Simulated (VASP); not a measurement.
# P3W (Pm-3m) in VASP: notebook, part 2 of 2

VASP 6.6.1. Earlier steps stand in the parts before.

**3. Single point, PBE**

This run uses another cell than the first one, of 16.54 Å³/atom.

INCAR reads:

```
ALGO     = Normal         # electronic algorithm
EDIFF    = 1E-6           # SCF threshold, eV
ENCUT    = 500            # plane-wave cutoff, eV
GGA      = PE             # functional
GGA_COMPAT= F            
ISIF     = 2              # what is computed and relaxed
ISMEAR   = 0              # smearing method
LASPH    = T              # aspherical terms in the spheres
LCHARG   = F              # write CHGCAR
LREAL    = F              # projectors in reciprocal space
LWAVE    = F              # write WAVECAR
NBANDS   = 22             # bands
NELM     = 120            # most SCF steps
PREC     = Accurate       # precision mode
SIGMA    = 0.1            # smearing width, eV
```

KPOINTS reads:

```
k-points
0
Gamma
  4 4 4
```

POSCAR reads:

```
P3W
1.0
    4.0448083020      0.0000000000      0.0000000000
    0.0000000000      4.0448083020      0.0000000000
    0.0000000000      0.0000000000      4.0448083020
P W
3 1
Direct
    0.0000000000      0.5000000000      0.5000000000
    0.5000000000      0.0000000000      0.5000000000
    0.5000000000      0.5000000000      0.0000000000
    0.0000000000      0.0000000000      0.0000000000
```

Potentials or basis: VASP PAW PBE potentials, release 64 (P, W_sv).

The run is started by

```sh
cat potpaw_PBE.64/P/POTCAR potpaw_PBE.64/W_sv/POTCAR > POTCAR
mpirun -np 1 vasp_std > vasp.out
```

OUTCAR:

```text
EDIFF = 1E-6
   ENCUT = 500
   GGA = PE
   ISIF = 2
   ISMEAR = 0
   LASPH = T
   LREAL = F
   NELM = 120
   PREC = Accurate

 ion  position               nearest neighbor table
   1  0.000  0.500  0.500-   2 2.86   3 2.86   4 2.86   3 2.86   4 2.86   2 2.86   4 2.86   4 2.86
                             2 2.86   3 2.86   3 2.86   2 2.86
   2  0.500  0.000  0.500-   1 2.86   3 2.86   4 2.86   3 2.86   4 2.86   1 2.86   3 2.86   3 2.86
                             1 2.86   4 2.86   4 2.86   1 2.86
   3  0.500  0.500  0.000-   1 2.86   2 2.86   4 2.86   1 2.86   2 2.86   2 2.86   4 2.86   2 2.86
                             1 2.86   4 2.86   1 2.86   4 2.86
   4  0.000  0.000  0.000-   1 2.86   2 2.86   3 2.86   1 2.86   2 2.86   1 2.86   3 2.86   1 2.86
                             2 2.86   3 2.86   2 2.86   3 2.86

  LATTYP: Found a simple cubic cell.
 ALAT       =     4.0448083020

  Lattice vectors:

 A1 = (   4.0448083020,   0.0000000000,   0.0000000000)
 A2 = (   0.0000000000,   4.0448083020,   0.0000000000)
 A3 = (   0.0000000000,   0.0000000000,   4.0448083020)

Analysis of symmetry for initial positions (statically):
=====================================================================
 Subroutine PRICEL returns:
 Original cell was already a primitive cell.

 Routine SETGRP: Setting up the symmetry group for a
 simple cubic supercell.

 Subroutine GETGRP returns: Found 48 space group operations
 (whereof 48 operations were pure point group operations)
 out of a pool of 48 trial point group operations.

The static configuration has the point symmetry O_h .

Analysis of symmetry for dynamics (positions and initial velocities):
=====================================================================
 Subroutine PRICEL returns:
 Original cell was already a primitive cell.

 Routine SETGRP: Setting up the symmetry group for a
 simple cubic supercell.

 Subroutine GETGRP returns: Found 48 space group operations
 (whereof 48 operations were pure point group operations)
 out of a pool of 48 trial point group operations.

The dynamic configuration has the point symmetry O_h .

 Subroutine INISYM returns: Found 48 space group operations
 (whereof 48 operations are pure point group operations),
 and found     1 'primitive' translations

----------------------------------------------------------------------------------------

                                     Primitive cell

  volume of cell :      66.1750

  direct lattice vectors                    reciprocal lattice vectors
     4.044808302  0.000000000  0.000000000     0.247230505  0.000000000  0.000000000
     0.000000000  4.044808302  0.000000000     0.000000000  0.247230505  0.000000000
     0.000000000  0.000000000  4.044808302     0.000000000  0.000000000  0.247230505

  length of vectors
     4.044808302  4.044808302  4.044808302     0.247230505  0.247230505  0.247230505

  position of ions in fractional coordinates (direct lattice)
     0.000000000  0.500000000  0.500000000
     0.500000000  0.000000000  0.500000000
     0.500000000  0.500000000  0.000000000
     0.000000000  0.000000000  0.000000000

  ion indices of the primitive-cell ions
   primitive index   ion index
                 1           1
                 2           2
                 3           3
                 4           4
[... 28 lines left out ...]
            Coordinates               Weight
  0.000000  0.000000  0.000000      1.000000
  0.250000  0.000000  0.000000      6.000000
  0.500000  0.000000  0.000000      3.000000
  0.250000  0.250000  0.000000     12.000000
  0.500000  0.250000  0.000000     12.000000
  0.500000  0.500000  0.000000      3.000000
  0.250000  0.250000  0.250000      8.000000
  0.500000  0.250000  0.250000     12.000000
  0.500000  0.500000  0.250000      6.000000
  0.500000  0.500000  0.500000      1.000000
   k-points           NKPTS =     10   k-points in BZ     NKDIM =     10   number of bands    NBANDS=     22
   number of dos      NEDOS =    301   number of ions     NIONS =      4
   total plane-waves  NPLWV =  27000
   dimension x,y,z NGX =    30 NGY =   30 NGZ =   30
   dimension x,y,z NGXF=    60 NGYF=   60 NGZF=   60
   ions per type =               3   1
   NGX,Y,Z   is equivalent  to a cutoff of  12.33, 12.33, 12.33 a.u.
   NGXF,Y,Z  is equivalent  to a cutoff of  24.66, 24.66, 24.66 a.u.
 SYSTEM =  unknown system
   PREC   = accura    normal or accurate (medium, high low for compatibility)
   ISTART =      0    job   : 0-new  1-cont  2-samecut
   ICHARG =      2    charge: 1-file 2-atom 10-const
   ISPIN  =      1    spin polarized calculation?
   LNONCOLLINEAR =      F non collinear calculations
   LSORBIT =      F    spin-orbit coupling
   LASPH  =      T    aspherical Exc in radial PAW
   ENCUT  =  500.0 eV  36.75 Ry    6.06 a.u.   7.37  7.37  7.37*2*pi/ulx,y,z
   NELM   =    120;   NELMIN=  2; NELMDL= -5     # of ELM steps
   EDIFF  = 0.1E-05   stopping-criterion for ELM
   LREAL  =      F    real-space projection
   EDIFFG = 0.1E-04   stopping-criterion for IOM
   NSW    =      0    number of steps for IOM
   IBRION =     -1    ionic relax: 0-MD 1-quasi-New 2-CG
   NFREE  =      0    steps in history (QN), initial steepest desc. (CG)
   ISIF   =      2    stress and relaxation
   ISYM   =      2    0-nonsym 1-usesym 2-fastsym
   POTIM  = 0.5000    time-step for ionic-motion
   TEBEG  =    0.0;   TEEND  =   0.0 temperature during run
   PSTRESS=    0.0 pullay stress
   NELECT =      29.0000    total number of electrons
   NUPDOWN=      -1.0000    fix difference up-down
   EMIN   =  10.00;   EMAX   =-10.00  energy-range for DOS
   EFERMI =   0.00;   METHOD = LEGACY
   ISMEAR =     0;   SIGMA  =   0.10  broadening in eV -4-tet -1-fermi 0-gaus
   EFERMI_NEDOS =   21; number of points for ismear=-14 and -15
   IALGO  =     38    algorithm
   IMIX   =      4    mixing-type and parameters
     AMIX     =   0.40;   BMIX     =  1.00
     AMIX_MAG =   1.60;   BMIX_MAG =  1.00
  volume/ion in A,a.u.               =      16.54       111.64
  Fermi-wavevector in a.u.,A,eV,Ry     =   1.243492  2.349859 21.038302  1.546272
  Thomas-Fermi vector in A             =   2.377800
   LORBIT       =      0    0 simple, 1 ext, 2 COOP (PROOUT), +10 PAW based schemes
   GGA     = PE    functional components
   LHFCALC =     F    Hartree Fock is set to
   AEXX    =    0.0000 exact exchange contribution
   IVDW    =     0    specifies the selected vdW correction
   LEPSILON=     F    determine dielectric tensor
   LRPA    =     F    only Hartree local field effects (RPA)
 non-spin polarized calculation
 Gauss-broadening in eV      SIGMA  =   0.10
  energy-cutoff  :      500.00
  volume of cell :       66.17
 maximum number of plane-waves:      1743
 NGX is ok and might be reduce to    30

 number of electron      28.9999990 magnetization

 Free energy of the ion-electron system (eV)
  ---------------------------------------------------
  ext. energy  EPLUGINS =         0.00000000
  ---------------------------------------------------
  free energy    TOTEN  =       -25.40892496 eV

  energy without entropy =      -25.38433355  energy(sigma->0) =      -25.39662926

 E-fermi :   8.9100     XC(G=0): -11.5459

 val. band max:        8.8908100921   @ k =   0.2500   0.0000   0.0000
 cond. band min:       8.9137324018   @ k =   0.5000   0.5000   0.2500
 fundamental gap:      0.0229223097
 Fermi energy:         8.9100025671

 k-point     1 :       0.0000    0.0000    0.0000
  band No.  band energies     occupation
      1     -65.6520      2.00000
      2     -29.7923      2.00000
      3     -29.7923      2.00000
      4     -29.7923      2.00000
      5      -5.6617      2.00000
      6       0.4388      2.00000
[... 239 lines left out ...]
     21      12.8405      0.00000
     22      12.8405      0.00000

------------------------ aborting loop because EDIFF is reached ----------------------------------------

  FORCE on cell =-STRESS in cart. coord.  units (eV):
  Direction    XX          YY          ZZ          XY          YZ          ZX
  --------------------------------------------------------------------------------------
  -------------------------------------------------------------------------------------
  Total       -6.2795821     -6.2795821     -6.2795821      0.0000000      0.0000000      0.0000000
  in kB     -152.0363698   -152.0363698   -152.0363698      0.0000000      0.0000000      0.0000000
  external PRESSURE =    -152.0363698 kB  Pullay stress =       0.0000000 kB

 VOLUME and BASIS-vectors are now :
 -----------------------------------------------------------------------------
  energy-cutoff  :      500.00
  volume of cell :       66.17
      direct lattice vectors                 reciprocal lattice vectors
     4.044808302  0.000000000  0.000000000     0.247230505  0.000000000  0.000000000
     0.000000000  4.044808302  0.000000000     0.000000000  0.247230505  0.000000000
     0.000000000  0.000000000  4.044808302     0.000000000  0.000000000  0.247230505

 POSITION                                       TOTAL-FORCE (eV/Angst)
 -----------------------------------------------------------------------------------
      0.00000      2.02240      2.02240         0.000000      0.000000      0.000000
      2.02240      0.00000      2.02240         0.000000      0.000000      0.000000
      2.02240      2.02240      0.00000         0.000000      0.000000      0.000000
      0.00000      0.00000      0.00000         0.000000      0.000000      0.000000
 -----------------------------------------------------------------------------------
    total drift:                                0.000000      0.000000     -0.000000

  FREE ENERGIE OF THE ION-ELECTRON SYSTEM (eV)
  ---------------------------------------------------
  free  energy   TOTEN  =       -25.4089249608 eV

  energy  without entropy=      -25.3843335536  energy(sigma->0) =      -25.39662926
```

Wall time 14 s (1 thread of Intel Xeon 8481C, shared host); peak memory 0.17 GiB.

Results:

* Free energy: -25.4089 eV
* Pressure: -15.2 GPa
* Band gap on the k mesh: zero (an odd number of electrons rules out a gap without spin polarisation)

Levels at points of the mesh, in eV from the Fermi level:
```csv
k point,band 13,band 14,band 15,band 16,band 17,band 18
"(0.00, 0.00, 0.00)",-0.99,-0.39,-0.25,-0.25,0.13,0.13
"(0.50, 0.00, 0.00)",-2.32,-1.14,-0.73,0.45,0.70,0.70
"(0.50, 0.50, 0.00)",-1.42,-1.42,-0.34,-0.23,0.98,3.51
"(0.50, 0.50, 0.50)",0.30,0.30,1.10,1.10,1.10,3.67
```

Caveat: the k points lie up to 0.39 Å⁻¹ apart, too coarse for converged energies and pressures of a metal; spin-orbit coupling is left out, which moves the levels of the heavy elements; an odd number of electrons without spin polarisation forces a metal; a magnetic or distorted state may lie lower.

The gap in the log of VASP goes by the Fermi energy; the results here count the filled bands.